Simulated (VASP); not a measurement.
Here is a VASP 6.6.1 calculation.

INCAR

```
SYSTEM = SiO2
PREC = Accurate ; ENCUT = 520
EDIFF = 1E-6 ; ISMEAR = 0
SIGMA = 0.02 ; LREAL = .FALSE.
LASPH = .TRUE. ; NELM = 120
ALGO = Normal ; ISIF = 2
LWAVE = .FALSE. ; LCHARG = .FALSE.
LDIPOL = .TRUE. ; IDIPOL = 3
DIPOL = 0.5 0.5 0.500 ; GGA = PE
IVDW = 12 ; NBANDS = 15
GGA_COMPAT = .FALSE. ; NELMDL = -8
```

KPOINTS

```
Automatic mesh
0
G
  12 12 1
  0 0 0
```

Contents of POSCAR:

```
SiO2
1.0
    2.5103862871      0.0000000000      0.0000000000
   -1.2551931435      2.1740582979      0.0000000000
    0.0000000000      0.0000000000     32.0000000000
Si O
1 2
Direct
    0.0000000000      0.0000000000      0.5000000000
    0.3333333333      0.6666666667      0.5339454683
    0.3333333333      0.6666666667      0.4660545317
```

Potentials or basis: VASP PAW PBE potentials, release 64 (Si, O).

Command:

```sh
$ cat potpaw_PBE.64/Si/POTCAR potpaw_PBE.64/O/POTCAR > POTCAR
$ mpirun -np 1 vasp_std > vasp.out
```

(1) Estimate the dispersion energy per atom.

(2) What does it give for the largest force?

(3) Estimate the band gap on the k mesh.

Results:

(1) -0.147 eV.

(2) 0.050 eV/Å.

(3) 4.16 eV (least direct gap 4.33 eV).

Caveat: the cell differs from its parent crystal (biaxial strain -0.040, then relaxed in part).

The PBE+D3(BJ) single point behind this (3 atoms in its input) needed 2.2 min on one MPI rank of Intel Xeon 8259CL. The host was shared with other jobs, which can slow a run.
